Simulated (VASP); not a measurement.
# BP in VASP: single point with PBE0

Aim: the single point of BP with PBE0.

All numbers are computed with VASP 6.6.1; they aren't measurements. Logs are shortened: lines on timing, memory, paths and dates and some standing lists are left out, and cuts for length are marked.

## 1. The cell of the first run

The cell holds a sheet with vacuum, 2 atoms: a = 3.206 Å, b = 3.206 Å, c = 16.000 Å, α = 90.00°, β = 90.00°, γ = 120.00°.

## 2. Single point, PBE0

File POSCAR:

```
BP
1.0
    3.2056407233      0.0000000000      0.0000000000
   -1.6028203617      2.7761663018      0.0000000000
    0.0000000000      0.0000000000     16.0000000000
B P
1 1
Direct
    0.3333333333      0.6666666667      0.5000000000
    0.6666666667      0.3333333333      0.5000000000
```

File INCAR.step1:

```
ALGO = Normal
DIPOL = 0.5 0.5 0.500
EDIFF = 1E-5
ENCUT = 420
GGA = PE
GGA_COMPAT = False
IDIPOL = 3
ISIF = 2
ISMEAR = 0
LASPH = True
LDIPOL = True
LREAL = False
LWAVE = True
NBANDS = 11
NELM = 120
NELMDL = -8
PREC = Accurate
SIGMA = 0.03
```

File INCAR.step2:

```
AEXX = 0.25
ALGO = Normal
DIPOL = 0.5 0.5 0.500
EDIFF = 1E-6
ENCUT = 420
GGA = PE
GGA_COMPAT = False
IDIPOL = 3
ISIF = 2
ISMEAR = 0
ISTART = 1
LASPH = True
LCHARG = True
LDIPOL = True
LELF = True
LHFCALC = True
LREAL = False
LVACPOTAV = True
LVHAR = True
LWAVE = False
NBANDS = 11
NELM = 120
PREC = Accurate
PRECFOCK = Normal
SIGMA = 0.03
```

File KPOINTS:

```
k-points
0
Gamma
  6 6 1
```

Potentials or basis: VASP PAW PBE potentials, release 64 (B, P).

Run with:

```console
cat potpaw_PBE.64/B/POTCAR potpaw_PBE.64/P/POTCAR > POTCAR
cp INCAR.step1 INCAR
mpirun -np 1 vasp_std > vasp.out
cp INCAR.step2 INCAR
mpirun -np 1 vasp_std > vasp.out
```

OUTCAR:

```text
AEXX = 0.25
   EDIFF = 1E-6
   ENCUT = 420
   GGA = PE
   ISIF = 2
   ISMEAR = 0
   ISTART = 1
   LASPH = True
   LHFCALC = True
   LREAL = False
   NELM = 120
   PREC = Accurate
   PRECFOCK = Normal

 ion  position               nearest neighbor table
   1  0.333  0.667  0.500-   2 1.85   2 1.85   2 1.85
   2  0.667  0.333  0.500-   1 1.85   1 1.85   1 1.85

  LATTYP: Found a hexagonal cell.
 ALAT       =     3.2056407233
 C/A-ratio  =     4.9912018785

  Lattice vectors:

 A1 = (   3.2056407233,   0.0000000000,   0.0000000000)
 A2 = (  -1.6028203617,   2.7761663018,   0.0000000000)
 A3 = (   0.0000000000,   0.0000000000,  16.0000000000)

Analysis of symmetry for initial positions (statically):
=====================================================================
 Subroutine PRICEL returns:
 Original cell was already a primitive cell.

 Routine SETGRP: Setting up the symmetry group for a
 hexagonal supercell.

 Subroutine GETGRP returns: Found 12 space group operations
 (whereof 12 operations were pure point group operations)
 out of a pool of 24 trial point group operations.

The static configuration has the point symmetry D_3h.

Analysis of symmetry for dynamics (positions and initial velocities):
=====================================================================
 Subroutine PRICEL returns:
 Original cell was already a primitive cell.

 Routine SETGRP: Setting up the symmetry group for a
 hexagonal supercell.

 Subroutine GETGRP returns: Found 12 space group operations
 (whereof 12 operations were pure point group operations)
 out of a pool of 24 trial point group operations.

The dynamic configuration has the point symmetry D_3h.

 Subroutine INISYM returns: Found 12 space group operations
 (whereof 12 operations are pure point group operations),
 and found     1 'primitive' translations

----------------------------------------------------------------------------------------

                                     Primitive cell

  volume of cell :     142.3903

  direct lattice vectors                    reciprocal lattice vectors
     3.205640723  0.000000000  0.000000000     0.311950117  0.180104484  0.000000000
    -1.602820362  2.776166302  0.000000000     0.000000000  0.360208969  0.000000000
     0.000000000  0.000000000 16.000000000     0.000000000  0.000000000  0.062500000

  length of vectors
     3.205640723  3.205640723 16.000000000     0.360208969  0.360208969  0.062500000

  position of ions in fractional coordinates (direct lattice)
     0.333333333  0.666666667  0.500000000
     0.666666667  0.333333333  0.500000000

  ion indices of the primitive-cell ions
   primitive index   ion index
                 1           1
                 2           2

----------------------------------------------------------------------------------------

 KPOINTS: k-points

Automatic generation of k-mesh.
 Grid dimensions read from file:
 generate k-points for:    6    6    1

 Generating k-lattice:

  Cartesian coordinates                     Fractional coordinates (reciprocal lattice)
     0.051991686  0.030017414  0.000000000     0.166666667  0.000000000  0.000000000
     0.000000000  0.060034828  0.000000000     0.000000000  0.166666667  0.000000000
     0.000000000  0.000000000  0.062500000     0.000000000  0.000000000  1.000000000

  Length of vectors
     0.060034828  0.060034828  0.062500000

  Shift w.r.t. Gamma in fractional coordinates (k-lattice)
     0.000000000  0.000000000  0.000000000

 Subroutine IBZKPT returns following result:
 ===========================================

 Found      7 irreducible k-points:

 Following reciprocal coordinates:
            Coordinates               Weight
  0.000000  0.000000  0.000000      1.000000
  0.166667 -0.000000  0.000000      6.000000
  0.333333 -0.000000  0.000000      6.000000
  0.500000 -0.000000  0.000000      3.000000
  0.166667  0.166667  0.000000      6.000000
  0.333333  0.166667  0.000000     12.000000
  0.333333  0.333333  0.000000      2.000000
   k-points           NKPTS =      7   k-points in BZ     NKDIM =     36   number of bands    NBANDS=     11
   number of dos      NEDOS =    301   number of ions     NIONS =      2
   total plane-waves  NPLWV =  62208
   dimension x,y,z NGX =    24 NGY =   24 NGZ =  108
   dimension x,y,z NGXF=    48 NGYF=   48 NGZF=  216
   ions per type =               1   1
   NGX,Y,Z   is equivalent  to a cutoff of  12.45, 12.45, 11.22 a.u.
   NGXF,Y,Z  is equivalent  to a cutoff of  24.89, 24.89, 22.44 a.u.
 SYSTEM =  unknown system
   PREC   = accura    normal or accurate (medium, high low for compatibility)
   ISTART =      1    job   : 0-new  1-cont  2-samecut
   ICHARG =      0    charge: 1-file 2-atom 10-const
   ISPIN  =      1    spin polarized calculation?
   LNONCOLLINEAR =      F non collinear calculations
   LSORBIT =      F    spin-orbit coupling
   LASPH  =      T    aspherical Exc in radial PAW
   ENCUT  =  420.0 eV  30.87 Ry    5.56 a.u.   5.36  5.36 26.74*2*pi/ulx,y,z
   NELM   =    120;   NELMIN=  2; NELMDL=  0     # of ELM steps
   EDIFF  = 0.1E-05   stopping-criterion for ELM
   LREAL  =      F    real-space projection
   EDIFFG = 0.1E-04   stopping-criterion for IOM
   NSW    =      0    number of steps for IOM
   IBRION =     -1    ionic relax: 0-MD 1-quasi-New 2-CG
   NFREE  =      0    steps in history (QN), initial steepest desc. (CG)
   ISIF   =      2    stress and relaxation
   ISYM   =      3    0-nonsym 1-usesym 2-fastsym
   POTIM  = 0.5000    time-step for ionic-motion
   TEBEG  =    0.0;   TEEND  =   0.0 temperature during run
   PSTRESS=    0.0 pullay stress
   NELECT =       8.0000    total number of electrons
   NUPDOWN=      -1.0000    fix difference up-down
   EMIN   =  10.00;   EMAX   =-10.00  energy-range for DOS
   EFERMI =   0.00;   METHOD = LEGACY
   ISMEAR =     0;   SIGMA  =   0.03  broadening in eV -4-tet -1-fermi 0-gaus
   EFERMI_NEDOS =   21; number of points for ismear=-14 and -15
   IALGO  =     38    algorithm
   IMIX   =      1    mixing-type and parameters
     AMIX     =   0.40;   BMIX     =  1.00
     AMIX_MAG =   1.60;   BMIX_MAG =  1.00
  volume/ion in A,a.u.               =      71.20       480.45
  Fermi-wavevector in a.u.,A,eV,Ry     =   0.627015  1.184887  5.349104  0.393148
  Thomas-Fermi vector in A             =   1.688468
   LORBIT       =      0    0 simple, 1 ext, 2 COOP (PROOUT), +10 PAW based schemes
   GGA     = PE    functional components
   LHFCALC =     T    Hartree Fock is set to
   PRECFOCK=normal    Normal, Fast or Accurate (Low or Medium for compatibility)
   ENCUT4O =  -1.0   cutoff for four orbital integrals eV
   NKREDX  =     1    reduce k-point grid by
   NKREDY  =     1    reduce k-point grid by
   NKREDZ  =     1    reduce k-point grid by
   AEXX    =    0.2500 exact exchange contribution
   HFSCREEN=    0.0000 screening length (either q_TF or 0.3 A-1)
   HFSCREENC=   0.0000 screening length for correlation (either q_TF or 0.3 A-1)
   ENCUTFOCK=  -1.0 apply spherical cutoff to Coloumb kernel
   IVDW    =     0    specifies the selected vdW correction
   LEPSILON=     F    determine dielectric tensor
   LRPA    =     F    only Hartree local field effects (RPA)
 non-spin polarized calculation
 Gauss-broadening in eV      SIGMA  =   0.03
  energy-cutoff  :      420.00
  volume of cell :      142.39
 maximum number of plane-waves:      2825
 NGX is ok and might be reduce to    24

 number of electron       8.0000001 magnetization

 dipolmoment           0.000000      0.000000     -0.000000 electrons x Angstroem

 Free energy of the ion-electron system (eV)
  ---------------------------------------------------
  ext. energy  EPLUGINS =         0.00000000
  ---------------------------------------------------
  free energy    TOTEN  =       -14.87914211 eV

  energy without entropy =      -14.87914211  energy(sigma->0) =      -14.87914211

 E-fermi :  -3.5285     XC(G=0):  -2.0269

 val. band max:       -3.7320749853   @ k =   0.3333   0.3333   0.0000
 cond. band min:      -1.7134068900   @ k =   0.3333   0.3333   0.0000
 fundamental gap:      2.0186680954
 Fermi energy:        -3.5284694148

 k-point     1 :       0.0000    0.0000    0.0000
  band No.  band energies     occupation
      1     -19.2169      2.00000
      2      -8.6001      2.00000
      3      -5.8416      2.00000
      4      -5.8416      2.00000
      5       1.1724      0.00000
      6       2.2688      0.00000
      7       2.4498      0.00000
      8       2.5290      0.00000
      9       2.5290      0.00000
     10       3.7143      0.00000
     11       4.3982      0.00000

 k-point     2 :       0.1667   -0.0000    0.0000
  band No.  band energies     occupation
      1     -18.7491      2.00000
      2      -8.0699      2.00000
      3      -7.8107      2.00000
      4      -6.5763      2.00000
      5       1.6278      0.00000
      6       1.9241      0.00000
      7       2.8000      0.00000
      8       3.0038      0.00000
      9       4.2351      0.00000
     10       4.8383      0.00000
     11       5.1320      0.00000

 k-point     3 :       0.3333   -0.0000    0.0000
  band No.  band energies     occupation
      1     -17.4149      2.00000
      2     -11.1700      2.00000
      3      -7.6227      2.00000
      4      -6.5325      2.00000
      5       0.9178      0.00000
      6       1.2769      0.00000
      7       3.3028      0.00000
      8       4.4045      0.00000
      9       4.6117      0.00000
     10       6.4772      0.00000
     11       6.7846      0.00000

 k-point     4 :       0.5000   -0.0000    0.0000
  band No.  band energies     occupation
      1     -16.0745      2.00000
      2     -13.2886      2.00000
      3      -8.0321      2.00000
      4      -4.9688      2.00000
      5      -1.0739      0.00000
      6       0.5679      0.00000
      7       5.4860      0.00000
      8       6.2428      0.00000
      9       6.8893      0.00000
     10       7.0667      0.00000
     11       7.2169      0.00000

 k-point     5 :       0.1667    0.1667    0.0000
  band No.  band energies     occupation
      1     -17.8410      2.00000
      2      -9.8681      2.00000
      3      -8.1610      2.00000
      4      -7.0271      2.00000
      5       2.4623      0.00000
      6       2.5923      0.00000
      7       2.9457      0.00000
      8       3.8463      0.00000
      9       4.0620      0.00000
     10       4.5359      0.00000
     11       5.8906      0.00000

 k-point     6 :       0.3333    0.1667    0.0000
  band No.  band energies     occupation
      1     -16.2660      2.00000
      2     -12.4411      2.00000
      3      -9.3681      2.00000
      4      -5.1450      2.00000
      5      -0.4335      0.00000
      6       2.7630      0.00000
      7       4.8177      0.00000
      8       5.3164      0.00000
      9       6.1739      0.00000
     10       6.3665      0.00000
     11       7.0019      0.00000

 k-point     7 :       0.3333    0.3333    0.0000
  band No.  band energies     occupation
      1     -15.3324      2.00000
      2     -12.8729      2.00000
      3     -10.9056      2.00000
      4      -3.7321      2.00000
      5      -1.7134      0.00000
      6       4.0329      0.00000
      7       5.3251      0.00000
      8       6.3441      0.00000
      9       7.5159      0.00000
     10       8.3047      0.00000
     11       8.4787      0.00000

------------------------ aborting loop because EDIFF is reached ----------------------------------------

  FORCE on cell =-STRESS in cart. coord.  units (eV):
  Direction    XX          YY          ZZ          XY          YZ          ZX
  --------------------------------------------------------------------------------------
  -------------------------------------------------------------------------------------
  Total       -0.2962959     -0.2962959     -0.0382198      0.0000000     -0.0000000      0.0000000
  in kB       -3.3339261     -3.3339261     -0.4300502      0.0000000     -0.0000000      0.0000000
  external PRESSURE =      -2.3659675 kB  Pullay stress =       0.0000000 kB

 VOLUME and BASIS-vectors are now :
 -----------------------------------------------------------------------------
  energy-cutoff  :      420.00
  volume of cell :      142.39
      direct lattice vectors                 reciprocal lattice vectors
     3.205640723  0.000000000  0.000000000     0.311950117  0.180104484  0.000000000
    -1.602820362  2.776166302  0.000000000     0.000000000  0.360208969  0.000000000
     0.000000000  0.000000000 16.000000000     0.000000000  0.000000000  0.062500000

 POSITION                                       TOTAL-FORCE (eV/Angst)
 -----------------------------------------------------------------------------------
     -0.00000      1.85078      8.00000        -0.000000      0.000000      0.000000
      1.60282      0.92539      8.00000         0.000000      0.000000      0.000000
 -----------------------------------------------------------------------------------
    total drift:                                0.000003     -0.000002      0.000000

  FREE ENERGIE OF THE ION-ELECTRON SYSTEM (eV)
  ---------------------------------------------------
  free  energy   TOTEN  =       -14.8791421074 eV

  energy  without entropy=      -14.8791421074  energy(sigma->0) =      -14.87914211

 vacuum level on the upper side and lower side of the slab         2.020         2.020
```

Wall time 99 s (1 thread of AMD EPYC 7R43 (Zen 3), shared host); peak memory 0.2 GiB.

What came out:

- Free energy: -14.8791 eV
- Band gap on the k mesh: 2.02 eV

Levels at points of the mesh, in eV from the valence-band top:
| k point | band 2 | band 3 | band 4 | band 5 | band 6 | band 7 |
| --- | --- | --- | --- | --- | --- | --- |
| (0.00, 0.00, 0.00) | -4.87 | -2.11 | -2.11 | 4.90 | 6.00 | 6.18 |
| (0.50, 0.00, 0.00) | -9.56 | -4.30 | -1.24 | 2.66 | 4.30 | 9.22 |

Caveat: the PAW data sets were made with another functional, which shifts forces and pressure a little.
